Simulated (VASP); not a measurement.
# H3W12C13: single point with PBE

System: H3W12C13, a slab with vacuum.

```
W C H
1.0
     5.81080    0.00000    0.00000
    -2.90540    5.03230    0.00000
     0.00000    0.00000   19.10037
W C H
12 13 3
Direct
  0.00000 0.00000 0.05235
  0.00100 0.00084 0.20137
  0.99550 0.99907 0.35182
  0.00000 0.50000 0.05235
  0.00078 0.50130 0.20189
  0.99593 0.50011 0.35432
  0.50000 0.00000 0.05235
  0.50111 0.00028 0.20142
  0.50291 0.99853 0.35194
  0.50000 0.50000 0.05235
  0.49998 0.49992 0.20115
  0.49150 0.49020 0.34941
  0.33333 0.16667 0.12670
  0.33547 0.16624 0.27328
  0.33164 0.15457 0.41584
  0.33333 0.66667 0.12670
  0.33166 0.66503 0.27485
  0.40392 0.69823 0.43383
  0.83333 0.16667 0.12670
  0.83431 0.17300 0.27484
  0.83524 0.16288 0.41133
  0.83333 0.66667 0.12670
  0.83124 0.66344 0.27424
  0.81502 0.67331 0.41941
  0.58563 0.61504 0.46067
  0.30266 0.12791 0.47220
  0.53408 0.49502 0.50818
  0.22450 0.63028 0.46701
```

- Program: VASP 6.6.1
- Task: single point
- Functional: PBE
- Potentials or basis: VASP PAW PBE potentials, release 64 (W_sv, C, H)
- Cutoff: 520 eV
- k mesh: 3 × 3 × 1
- Occupations: gaussian, width 0.05 eV
- Spin: no spin polarisation
- Dipole correction: no
- Further INCAR settings: LREAL = Auto; ALGO = Normal; EDIFF = 1e-06; NBANDS = 132

```json
{"Largest force": "0.932 eV/Å", "Band gap on the k mesh": "zero (an odd number of electrons rules out a gap without spin polarisation)"}
```

Forces in eV/Å, atoms in the order of the input:
```
W   -0.023 -0.017  0.856
W   -0.001 -0.002 -0.005
W    0.017 -0.015 -0.023
W    0.000  0.009  0.932
W   -0.001 -0.001 -0.006
W    0.007  0.029  0.002
W    0.013 -0.008  0.830
W    0.000 -0.002 -0.003
W   -0.019 -0.018 -0.005
W   -0.021  0.001  0.761
W    0.000  0.003 -0.002
W   -0.015 -0.011 -0.033
C    0.004 -0.070 -0.874
C    0.004 -0.001  0.015
C    0.004  0.003  0.043
C   -0.075  0.004 -0.925
C   -0.003 -0.001 -0.003
C   -0.038  0.022  0.016
C    0.026  0.025 -0.893
C    0.000  0.003  0.004
C    0.001 -0.006  0.093
C    0.071  0.056 -0.903
C    0.002  0.000  0.004
C    0.047  0.015  0.034
C    0.017 -0.013  0.055
H   -0.002 -0.002  0.014
H   -0.002 -0.001  0.008
H   -0.015 -0.002  0.009
```

Levels at points of the mesh, in eV from the Fermi level:
| k point | band 109 | band 110 | band 111 | band 112 | band 113 | band 114 | band 115 | band 116 |
| --- | --- | --- | --- | --- | --- | --- | --- | --- |
| (0.00, 0.00, 0.00) | 0.18 | 0.51 | 0.66 | 0.67 | 0.68 | 0.99 | 1.05 | 1.58 |

Run time: 14 min on 1 thread of Intel(R) Xeon(R) 6975P-C (Granite Rapids), on a shared host, peak memory 0.79 GiB.

Caveat: the k points lie up to 0.42 Å⁻¹ apart, too coarse for converged energies and pressures of a metal; there is no dipole correction, which matters where the two faces differ; spin-orbit coupling is left out, which moves the levels of the heavy elements; an odd number of electrons without spin polarisation forces a metal; a magnetic or distorted state may lie lower.
